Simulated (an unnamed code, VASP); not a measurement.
**Two plane-wave programs on VSi2**

```
V Si
1.0
     1.70326   -6.53461    0.00000
     1.70326    6.53461    0.00000
     0.00000    0.00000    3.54908
V Si
2 4
Direct
  0.89255 0.10745 0.75000
  0.10745 0.89255 0.25000
  0.56165 0.43835 0.75000
  0.43835 0.56165 0.25000
  0.24709 0.75291 0.75000
  0.75291 0.24709 0.25000
```

Alike in both runs: functional PBE; k mesh 12 × 12 × 10; occupations gaussian, width 0.1 eV; no spin polarisation.

The unnamed code relaxed the structure, and its values are those at the end. VASP's run is a single point on that final structure, the one shown.

|  | VASP | unnamed code |
| --- | --- | --- |
| version | VASP 6.6.1 | unnamed code |
| potentials or method | VASP PAW PBE potentials, release 64 (V_sv, Si) | scalar-relativistic, plane waves, PAW |
| plane-wave cutoff (eV) | 520 | 420 |
| valence electrons in the cell | 42 | 42 |

The unnamed code gave:

- gap on the k mesh at the Fermi level (eV): none
- pressure (GPa): 0.0
- rms of the force components (eV/Å): 0.004

Q: Which values does VASP return?

A: gap on the k mesh at the Fermi level (eV): none; pressure (GPa): 0.1; rms of the force components (eV/Å): 0.004.

A gap of «none» marks a metal or a gap that the smearing closes.

How long it took:

|  | unnamed code | VASP |
| --- | --- | --- |
| wall time | 96 s | not given |
| run on | 1 thread | 1 core |
| processor | Arm Neoverse V2 | virtual AMD Turin |
| launch command | `dft run input.yaml --threads 1 --pin off --max-ram 2560MiB --backend cpu --events-out ev --progress --plain --runs-dir out` | `mpirun -np 1 vasp_std > vasp.out` |

Each time is that of a single run on a shared host, so it is rough. The unnamed code's time covers its whole relaxation, of 3 steps. The unnamed code was a development build.
